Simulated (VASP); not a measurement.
Runs of VASP 6.6.1 on Bi. The structure is that of space group Im-3m (No. 229), or close to it. The cells are those of the table. This isn't the form of Bi at room conditions, which is rhombohedral.

```csv
task,cell,gap on the mesh (eV),pressure (GPa)
single point,"a = 3.251 Å, angles 109.5°, 1 atom",none,(a)
relaxation of cell and atoms,"relaxed to 20 GPa from a = 3.432 Å, angles 109.5°, 1 atom",none,20.0
single point,"a = 3.391 Å, angles 109.5°, 1 atom",none,-0.1
relaxation of cell and atoms,"relaxed to 10 GPa from a = 3.432 Å, angles 109.5°, 1 atom",none,9.8
```

Alike in all rows: level PBEsol; potentials or basis VASP PAW PBE potentials, release 64 (Bi_d); no spin polarisation; k mesh 14 × 14 × 14; cutoff (eV) 500; smearing fermi-dirac 0.1 eV.

Estimate the missing entries.

(a) 10.0.

Caveats: the PAW data sets were made with another functional, which shifts forces and pressure a little; spin-orbit coupling is left out, which moves the levels of the heavy elements; the cell is relaxed towards a set pressure, so the run minimises the enthalpy, not the energy (at least some runs); the cell stands under pressure (at least some runs).

A k mesh can miss the band edges, and the runs leave out spin-orbit coupling on Bi.

A gap of «none» marks levels without a gap at the run's occupations.

Wall time of the runs: PBEsol single point (2 runs), 17 to 30 s each; PBEsol cell relaxation (2 runs), 1.7 to 3.6 min each. They ran on one MPI rank of Intel Xeon 8481C. Launch command: `mpirun -np 1 vasp_std > vasp.out`. The times give a sense of scale, and aren't a controlled comparison. The hosts were shared, so the times are rough.
